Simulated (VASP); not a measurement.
A run of VASP 6.6.1 is set up as follows.

The input INCAR:

```
SYSTEM = RaSe
  PREC = Accurate
  ENCUT = 500
  EDIFF = 1E-6
  ISMEAR = 0
  SIGMA = 0.05
  LREAL = .False.
  LASPH = .True.
  NELM = 120
  ALGO = Normal
  ISIF = 2
  LWAVE = .False.
  LCHARG = .False.
  GGA = PE
  NBANDS = 15
  GGA_COMPAT = .False.
```

The input KPOINTS:

```
regular mesh
0
Gamma
  8 8 8
  0 0 0
```

File POSCAR:

```
RaSe
1.0
    0.0000000000      3.8860490519      3.8860490519
    3.8860490519      0.0000000000      3.8860490519
    3.8860490519      3.8860490519      0.0000000000
Ra Se
1 1
Direct
    0.0000000000      0.0000000000      0.0000000000
    0.2500000000      0.2500000000      0.2500000000
```

Potentials or basis: VASP PAW PBE potentials, release 64 (Ra_sv, Se).

The run is started by

```bash
$ cat potpaw_PBE.64/Ra_sv/POTCAR potpaw_PBE.64/Se/POTCAR > POTCAR
$ mpirun -np 1 vasp_std > vasp.out
```

Task: What does it give for the pressure?

Result: -1.7 GPa.

Task: What does it give for the band gap on the k mesh?

Result: 1.88 eV (least direct gap 2.35 eV).

Caveat: spin-orbit coupling is left out, which moves the levels of the heavy elements. A k mesh can miss the band edges.

Run time: the PBE single point behind this (2 atoms in its input) took 2.3 min of wall time on one MPI rank of Intel Xeon 8259CL. The host was shared, so the time is rough.
